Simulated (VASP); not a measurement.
Here is a VASP 6.6.1 calculation.

Contents of POSCAR:

```
CdS
1.0
    0.0000000000      2.9259888230      2.9259888230
    2.9259888230      0.0000000000      2.9259888230
    2.9259888230      2.9259888230      0.0000000000
Cd S
1 1
Direct
    0.0000000000      0.0000000000      0.0000000000
    0.2500000000      0.2500000000      0.2500000000
```

INCAR.step1

```
SYSTEM = CdS
PREC     = Accurate       ! precision mode
ENCUT    = 550            ! plane-wave cutoff, eV
ISMEAR   = 0              ! smearing method
SIGMA    = 0.02           ! smearing width, eV
LREAL    = .FALSE.        ! projectors in reciprocal space
LASPH    = .TRUE.         ! aspherical terms in the spheres
NELM     = 120            ! most SCF steps
NBANDS   = 16             ! bands
GGA      = PE             ! functional
ALGO     = Normal         ! electronic algorithm
EDIFF    = 1E-5           ! SCF threshold, eV
LWAVE    = .TRUE.         ! write WAVECAR
LCHARG   = .FALSE.        ! write CHGCAR
GGA_COMPAT= .FALSE.
```

Contents of INCAR.step2:

```
SYSTEM = CdS
PREC     = Accurate       ! precision mode
ENCUT    = 550            ! plane-wave cutoff, eV
EDIFF    = 1E-6           ! SCF threshold, eV
ISMEAR   = 0              ! smearing method
SIGMA    = 0.02           ! smearing width, eV
LREAL    = .FALSE.        ! projectors in reciprocal space
LASPH    = .TRUE.         ! aspherical terms in the spheres
NELM     = 120            ! most SCF steps
ALGO     = Normal         ! electronic algorithm
ISIF     = 2              ! what is computed and relaxed
LWAVE    = .FALSE.        ! write WAVECAR
LCHARG   = .FALSE.        ! write CHGCAR
METAGGA  = R2SCAN         ! meta-GGA
LMIXTAU  = .TRUE.       
LUSE_VDW = .TRUE.       
IVDW_NL  = 2            
BPARAM   = 11.95        
CPARAM   = 0.0093       
NBANDS   = 16             ! bands
ISTART   = 1            
GGA_COMPAT= .FALSE.
```

KPOINTS

```
regular mesh
0
G
  8 8 8
  0 0 0
```

Potentials or basis: VASP PAW PBE potentials, release 64 (Cd, S).

Run with:

```sh
$ cat potpaw_PBE.64/Cd/POTCAR potpaw_PBE.64/S/POTCAR > POTCAR
$ cp INCAR.step1 INCAR
$ mpirun -np 1 vasp_std > vasp.out
$ cp INCAR.step2 INCAR
$ mpirun -np 1 vasp_std > vasp.out
```

(1) Predict the pressure.

(2) Estimate the band gap on the k mesh.

Answers

(1) 0.3 GPa.

(2) 1.51 eV.

Caveat: the PAW data sets were made with another functional, which shifts forces and pressure a little.

The VASP run behind this (2 atoms in its input) took 2.1 min (wall time) on one MPI rank of Intel Xeon 8481C. The host was shared with other jobs.
